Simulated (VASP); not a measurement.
# Be3Se2S (P-6m2) in VASP: single point with PBE

Aim: the single point of Be3Se2S with PBE.

All numbers are computed with VASP 6.6.1; they aren't measurements. Logs are shortened: lines on timing, memory, paths and dates and some standing lists are left out, and cuts for length are marked.

### 1 The cell of the first run

The structure is hexagonal, space group P-6m2 (No. 187). Conventional cell: a = 3.775 Å, b = 3.775 Å, c = 7.754 Å, α = 90.00°, β = 90.00°, γ = 120.00°. Be (site symmetry -6m2) has 6 Se at 2.56 Å within 3.4 Å. Be (site symmetry -6m2) has 3 Be at 2.18 Å and 3 S at 2.18 Å within 2.9 Å. Be (site symmetry -6m2) has 3 Be at 2.18 Å and 3 S at 2.18 Å and 2 Se at 2.53 Å within 2.9 Å. Within 3.4 Å of Se (site symmetry 3m) lie 7 Be at 2.53 to 3.34 Å and 1 Se at 2.69 Å and 3 S at 3.34 Å. Within 2.9 Å of S (site symmetry -6m2) lie 6 Be at 2.18 Å.

The cell was generated, and may not be a known phase.

### 2 Single point, PBE

INCAR reads:

```
SYSTEM = Be3Se2S
PREC     = Accurate       ! precision mode
ENCUT    = 600            ! plane-wave cutoff, eV
EDIFF    = 1E-6           ! SCF threshold, eV
ISMEAR   = 0              ! smearing method
SIGMA    = 0.15           ! smearing width, eV
LREAL    = .False.        ! projectors in reciprocal space
LASPH    = .True.         ! aspherical terms in the spheres
NELM     = 120            ! most SCF steps
ALGO     = Normal         ! electronic algorithm
ISIF     = 2              ! what is computed and relaxed
LWAVE    = .False.        ! write WAVECAR
LCHARG   = .True.         ! write CHGCAR
GGA      = PE             ! functional
LELF     = .True.         ! ELF
LVHAR    = .True.       
NBANDS   = 21             ! bands
GGA_COMPAT= .False.
```

KPOINTS reads:

```
regular mesh
0
Gamma
  3 3 2
  0 0 0
```

POSCAR reads:

```
Be3Se2S
1.0
    3.7745780426      0.0000000000      0.0000000000
   -1.8872890213      3.2688804735      0.0000000000
    0.0000000000      0.0000000000      7.7536795248
Be Se S
3 2 1
Direct
    0.0000000000      0.0000000000      0.0000000000
    0.6666666667      0.3333333333      0.5000000000
    0.3333333333      0.6666666667      0.5000000000
    0.3333333333      0.6666666667      0.1734135937
    0.3333333333      0.6666666667      0.8265864063
    0.0000000000      0.0000000000      0.5000000000
```

Potentials or basis: VASP PAW PBE potentials, release 64 (Be, Se, S).

Run with:

```
$ cat potpaw_PBE.64/Be/POTCAR potpaw_PBE.64/Se/POTCAR potpaw_PBE.64/S/POTCAR > POTCAR
$ mpirun -np 1 vasp_std > vasp.out
```

OUTCAR:

```text
SYSTEM = Be3Se2S
   PREC = Accurate
   ENCUT = 600
   EDIFF = 1E-6
   ISMEAR = 0
   LREAL = .False.
   LASPH = .True.
   NELM = 120
   ISIF = 2
   GGA = PE

 ion  position               nearest neighbor table
   1  0.000  0.000  0.000-   4 2.56   5 2.56   4 2.56   5 2.56   4 2.56   5 2.56
   2  0.667  0.333  0.500-   6 2.18   3 2.18   3 2.18   6 2.18   6 2.18   3 2.18
   3  0.333  0.667  0.500-   6 2.18   2 2.18   2 2.18   6 2.18   6 2.18   2 2.18   5 2.53   4 2.53

   4  0.333  0.667  0.173-   3 2.53   1 2.56   1 2.56   1 2.56   5 2.69
   5  0.333  0.667  0.827-   3 2.53   1 2.56   1 2.56   1 2.56   4 2.69
   6  0.000  0.000  0.500-   2 2.18   3 2.18   2 2.18   3 2.18   2 2.18   3 2.18

  LATTYP: Found a hexagonal cell.
 ALAT       =     3.7745780426
 C/A-ratio  =     2.0541844512

  Lattice vectors:

 A1 = (   3.7745780426,   0.0000000000,   0.0000000000)
 A2 = (  -1.8872890213,   3.2688804735,   0.0000000000)
 A3 = (   0.0000000000,   0.0000000000,   7.7536795248)

Analysis of symmetry for initial positions (statically):
=====================================================================
 Subroutine PRICEL returns:
 Original cell was already a primitive cell.

 Routine SETGRP: Setting up the symmetry group for a
 hexagonal supercell.

 Subroutine GETGRP returns: Found 12 space group operations
 (whereof 12 operations were pure point group operations)
 out of a pool of 24 trial point group operations.

The static configuration has the point symmetry D_3h.

Analysis of symmetry for dynamics (positions and initial velocities):
=====================================================================
 Subroutine PRICEL returns:
 Original cell was already a primitive cell.

 Routine SETGRP: Setting up the symmetry group for a
 hexagonal supercell.

 Subroutine GETGRP returns: Found 12 space group operations
 (whereof 12 operations were pure point group operations)
 out of a pool of 24 trial point group operations.

The dynamic configuration has the point symmetry D_3h.

 Subroutine INISYM returns: Found 12 space group operations
 (whereof 12 operations are pure point group operations),
 and found     1 'primitive' translations

----------------------------------------------------------------------------------------

                                     Primitive cell

  volume of cell :      95.6699

  direct lattice vectors                    reciprocal lattice vectors
     3.774578043  0.000000000  0.000000000     0.264930275  0.152957566  0.000000000
    -1.887289021  3.268880473  0.000000000     0.000000000  0.305915132  0.000000000
     0.000000000  0.000000000  7.753679525     0.000000000  0.000000000  0.128971026

  length of vectors
     3.774578043  3.774578043  7.753679525     0.305915132  0.305915132  0.128971026

  position of ions in fractional coordinates (direct lattice)
     0.000000000  0.000000000  0.000000000
     0.666666667  0.333333333  0.500000000
     0.333333333  0.666666667  0.500000000
     0.333333333  0.666666667  0.173413594
     0.333333333  0.666666667  0.826586406
     0.000000000  0.000000000  0.500000000

  ion indices of the primitive-cell ions
   primitive index   ion index
                 1           1
                 2           2
                 3           3
                 4           4
                 5           5
                 6           6

----------------------------------------------------------------------------------------

 KPOINTS: regular mesh

Automatic generation of k-mesh.
 Grid dimensions read from file:
 generate k-points for:    3    3    2

 Generating k-lattice:

  Cartesian coordinates                     Fractional coordinates (reciprocal lattice)
     0.088310092  0.050985855  0.000000000     0.333333333  0.000000000  0.000000000
     0.000000000  0.101971711  0.000000000     0.000000000  0.333333333  0.000000000
     0.000000000  0.000000000  0.064485513     0.000000000  0.000000000  0.500000000

  Length of vectors
     0.101971711  0.101971711  0.064485513

  Shift w.r.t. Gamma in fractional coordinates (k-lattice)
     0.000000000  0.000000000  0.000000000

 Subroutine IBZKPT returns following result:
 ===========================================

 Found      6 irreducible k-points:

 Following reciprocal coordinates:
            Coordinates               Weight
  0.000000  0.000000  0.000000      1.000000
  0.333333 -0.000000  0.000000      6.000000
  0.333333  0.333333  0.000000      2.000000
  0.000000  0.000000  0.500000      1.000000
  0.333333 -0.000000  0.500000      6.000000
  0.333333  0.333333  0.500000      2.000000
   k-points           NKPTS =      6   k-points in BZ     NKDIM =      6   number of bands    NBANDS=     21
   number of dos      NEDOS =    301   number of ions     NIONS =      6
   total plane-waves  NPLWV =  57600
   dimension x,y,z NGX =    30 NGY =   30 NGZ =   64
   dimension x,y,z NGXF=    60 NGYF=   60 NGZF=  128
   ions per type =               3   2   1
   NGX,Y,Z   is equivalent  to a cutoff of  13.21, 13.21, 13.72 a.u.
   NGXF,Y,Z  is equivalent  to a cutoff of  26.43, 26.43, 27.44 a.u.
 SYSTEM =  Be3Se2S
   PREC   = accura    normal or accurate (medium, high low for compatibility)
   ISTART =      0    job   : 0-new  1-cont  2-samecut
   ICHARG =      2    charge: 1-file 2-atom 10-const
   ISPIN  =      1    spin polarized calculation?
   LNONCOLLINEAR =      F non collinear calculations
   LSORBIT =      F    spin-orbit coupling
   LASPH  =      T    aspherical Exc in radial PAW
   ENCUT  =  600.0 eV  44.10 Ry    6.64 a.u.   7.54  7.54 15.49*2*pi/ulx,y,z
   NELM   =    120;   NELMIN=  2; NELMDL= -5     # of ELM steps
   EDIFF  = 0.1E-05   stopping-criterion for ELM
   LREAL  =      F    real-space projection
   EDIFFG = 0.1E-04   stopping-criterion for IOM
   NSW    =      0    number of steps for IOM
   IBRION =     -1    ionic relax: 0-MD 1-quasi-New 2-CG
   NFREE  =      0    steps in history (QN), initial steepest desc. (CG)
   ISIF   =      2    stress and relaxation
   ISYM   =      2    0-nonsym 1-usesym 2-fastsym
   POTIM  = 0.5000    time-step for ionic-motion
   TEBEG  =    0.0;   TEEND  =   0.0 temperature during run
   PSTRESS=    0.0 pullay stress
   NELECT =      24.0000    total number of electrons
   NUPDOWN=      -1.0000    fix difference up-down
   EMIN   =  10.00;   EMAX   =-10.00  energy-range for DOS
   EFERMI =   0.00;   METHOD = LEGACY
   ISMEAR =     0;   SIGMA  =   0.15  broadening in eV -4-tet -1-fermi 0-gaus
   EFERMI_NEDOS =   21; number of points for ismear=-14 and -15
   IALGO  =     38    algorithm
   IMIX   =      4    mixing-type and parameters
     AMIX     =   0.40;   BMIX     =  1.00
     AMIX_MAG =   1.60;   BMIX_MAG =  1.00
  volume/ion in A,a.u.               =      15.94       107.60
  Fermi-wavevector in a.u.,A,eV,Ry     =   1.032492  1.951127 14.504359  1.066040
  Thomas-Fermi vector in A             =   2.166693
   LORBIT       =      0    0 simple, 1 ext, 2 COOP (PROOUT), +10 PAW based schemes
   GGA     = PE    functional components
   LHFCALC =     F    Hartree Fock is set to
   AEXX    =    0.0000 exact exchange contribution
   IVDW    =     0    specifies the selected vdW correction
   LEPSILON=     F    determine dielectric tensor
   LRPA    =     F    only Hartree local field effects (RPA)
 non-spin polarized calculation
 Gauss-broadening in eV      SIGMA  =   0.15
  energy-cutoff  :      600.00
  volume of cell :       95.67
 maximum number of plane-waves:      3217
 NGX is ok and might be reduce to    30

 number of electron      24.0000003 magnetization

 Free energy of the ion-electron system (eV)
  ---------------------------------------------------
  ext. energy  EPLUGINS =         0.00000000
  ---------------------------------------------------
  free energy    TOTEN  =       -21.30685439 eV

  energy without entropy =      -21.25923184  energy(sigma->0) =      -21.28304311

 E-fermi :   4.7824     XC(G=0):  -9.7186

 val. band max:        4.7531886165   @ k =   0.3333  -0.0000   0.0000
 cond. band min:       4.9223372191   @ k =   0.0000   0.0000   0.0000
 fundamental gap:      0.1691486026
 Fermi energy:         4.7824078056

 k-point     1 :       0.0000    0.0000    0.0000
  band No.  band energies     occupation
      1     -10.6852      2.00000
      2      -9.0271      2.00000
      3      -7.7928      2.00000
      4      -0.1573      2.00000
      5      -0.1494      2.00000
      6       0.2105      2.00000
[... 13 lines left out ...]
     20      10.9067      0.00000
     21      11.3324      0.00000

 k-point     2 :       0.3333   -0.0000    0.0000
  band No.  band energies     occupation
      1     -10.0271      2.00000
      2      -8.6897      2.00000
      3      -7.2309      2.00000
      4      -3.0564      2.00000
      5      -1.2394      2.00000
      6      -0.0050      2.00000
[... 13 lines left out ...]
     20      10.9896      0.00000
     21      12.5189      0.00000

 k-point     3 :       0.3333    0.3333    0.0000
  band No.  band energies     occupation
      1      -9.5550      2.00000
      2      -8.5699      2.00000
      3      -6.8935      2.00000
      4      -3.2179      2.00000
      5      -3.0556      2.00000
      6      -0.1481      2.00000
[... 13 lines left out ...]
     20      11.6167      0.00000
     21      11.7583      0.00000

 k-point     4 :       0.0000    0.0000    0.5000
  band No.  band energies     occupation
      1     -10.5896      2.00000
      2      -9.4086      2.00000
      3      -7.3240      2.00000
      4      -1.8723      2.00000
      5       0.2158      2.00000
      6       0.2158      2.00000
[... 13 lines left out ...]
     20       9.6711      0.00000
     21      11.5557      0.00000

 k-point     5 :       0.3333   -0.0000    0.5000
  band No.  band energies     occupation
      1      -9.9704      2.00000
      2      -8.8625      2.00000
      3      -7.0815      2.00000
      4      -2.7435      2.00000
      5      -1.2296      2.00000
      6      -0.9130      2.00000
[... 13 lines left out ...]
     20      10.3971      0.00000
     21      11.4142      0.00000

 k-point     6 :       0.3333    0.3333    0.5000
  band No.  band energies     occupation
      1      -9.5546      2.00000
      2      -8.5333      2.00000
      3      -7.0169      2.00000
      4      -3.0359      2.00000
      5      -2.7334      2.00000
      6      -0.5775      2.00000
[... 13 lines left out ...]
     20      11.7817      0.00000
     21      11.7999      0.00000

------------------------ aborting loop because EDIFF is reached ----------------------------------------

  FORCE on cell =-STRESS in cart. coord.  units (eV):
  Direction    XX          YY          ZZ          XY          YZ          ZX
  --------------------------------------------------------------------------------------
  -------------------------------------------------------------------------------------
  Total       -0.1644787     -0.1644787     -0.1988550      0.0000000      0.0000000      0.0000000
  in kB       -2.7545146     -2.7545146     -3.3302109      0.0000000      0.0000000      0.0000000
  external PRESSURE =      -2.9464134 kB  Pullay stress =       0.0000000 kB

 VOLUME and BASIS-vectors are now :
 -----------------------------------------------------------------------------
  energy-cutoff  :      600.00
  volume of cell :       95.67
      direct lattice vectors                 reciprocal lattice vectors
     3.774578043  0.000000000  0.000000000     0.264930275  0.152957566  0.000000000
    -1.887289021  3.268880473  0.000000000     0.000000000  0.305915132  0.000000000
     0.000000000  0.000000000  7.753679525     0.000000000  0.000000000  0.128971026

 POSITION                                       TOTAL-FORCE (eV/Angst)
 -----------------------------------------------------------------------------------
      0.00000      0.00000      0.00000         0.000000     -0.000000      0.000000
      1.88729      1.08963      3.87684         0.000000     -0.000000      0.000000
     -0.00000      2.17925      3.87684        -0.000000     -0.000000      0.000000
     -0.00000      2.17925      1.34459        -0.000000      0.000000      0.022227
     -0.00000      2.17925      6.40909        -0.000000      0.000000     -0.022227
      0.00000      0.00000      3.87684         0.000000     -0.000000      0.000000
 -----------------------------------------------------------------------------------
    total drift:                                0.000000     -0.000000     -0.000000

  FREE ENERGIE OF THE ION-ELECTRON SYSTEM (eV)
  ---------------------------------------------------
  free  energy   TOTEN  =       -21.3068543862 eV

  energy  without entropy=      -21.2592318409  energy(sigma->0) =      -21.28304311
```

Run time: 37 s. Hardware: 1 thread of Intel Xeon 8481C, shared host; peak memory 0.23 GiB.

Results:

```yaml
Free_energy: -21.3069 eV
Pressure: -0.3 GPa
Largest_force: 0.022 eV/Å
Band_gap_on_the_k_mesh: zero (bands 12 and 13 overlap by 0.60 eV)
```

Forces on the atoms (eV/Å):
```
Be   0.000  0.000  0.000
Be   0.000  0.000  0.000
Be   0.000  0.000  0.000
Se   0.000  0.000  0.022
Se   0.000  0.000 -0.022
S    0.000  0.000  0.000
```

Levels at points of the mesh, in eV from the Fermi level:
```csv
k point,band 9,band 10,band 11,band 12,band 13,band 14,band 15,band 16
"(0.00, 0.00, 0.00)",-1.70,-0.28,-0.28,0.14,0.14,0.43,0.78,2.07
"(0.00, 0.00, 0.50)",-1.50,-1.50,-1.01,-1.01,0.81,0.81,2.13,2.41
```

Caveat: the k points lie up to 0.64 Å⁻¹ apart, too coarse for converged energies and pressures of a metal; semilocal functionals underestimate gaps, and a narrow one can read as zero.

The gap in the log of VASP goes by the Fermi energy; the results here count the filled bands.